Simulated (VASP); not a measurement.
Te2Mo:

```
CELL_PARAMETERS angstrom
3.51820 0.00000 0.00000
-1.75910 3.04685 0.00000
0.00000 0.00000 13.97360
ATOMIC_POSITIONS crystal
Te 0.33333 0.66667 0.62100
Te 0.66667 0.33333 0.12100
Te 0.33333 0.66667 0.87900
Te 0.66667 0.33333 0.37900
Mo 0.33333 0.66667 0.25000
Mo 0.66667 0.33333 0.75000
```

Base run:

| Property | Result |
| --- | --- |
| Program | VASP 6.6.1 |
| Functional | LDA |
| Potentials or basis | VASP PAW LDA potentials, release 64 (Te, Mo_sv) |
| Cutoff | 500 eV |
| k mesh | 7 × 7 × 2 |
| Occupations | gaussian, width 0.05 eV |
| Spin | collinear spin |
| Starting moments | [0.0, 0.0, 0.0, 0.0, 1.0, 1.0] μB |
| Fixed moment | 2 μB |
| Hubbard terms | Mo d U = 2.5 eV |

Its results: pressure 0.2 GPa; net moment 2.00 μB per cell; largest force 0.122 eV/Å.

Task: The run is repeated on the same cell with these changes: fixed moment from 2 μB to none; moments at the start from [0.0, 0.0, 0.0, 0.0, 1.0, 1.0] to [0.0, 0.0, 0.0, 0.0, 2.0, 2.0]. What comes out?

Result: Pressure -1.9 GPa; net moment 0.00 μB per cell; largest force 0.114 eV/Å.

Caveats: the U is typed as a test and isn't derived for this compound; the total moment is fixed, so each spin has its own Fermi level and the state may be an excited one (at least some runs).

Cost: of two timed runs behind this (LDA+U single point; inputs of 6 atoms), the shorter needed 4.7 min of wall time and the longer 5.8 min, on one MPI rank of virtual AMD Turin. Launch command: `mpirun -np 1 vasp_std > vasp.out`. The hosts were shared, so the times are rough.
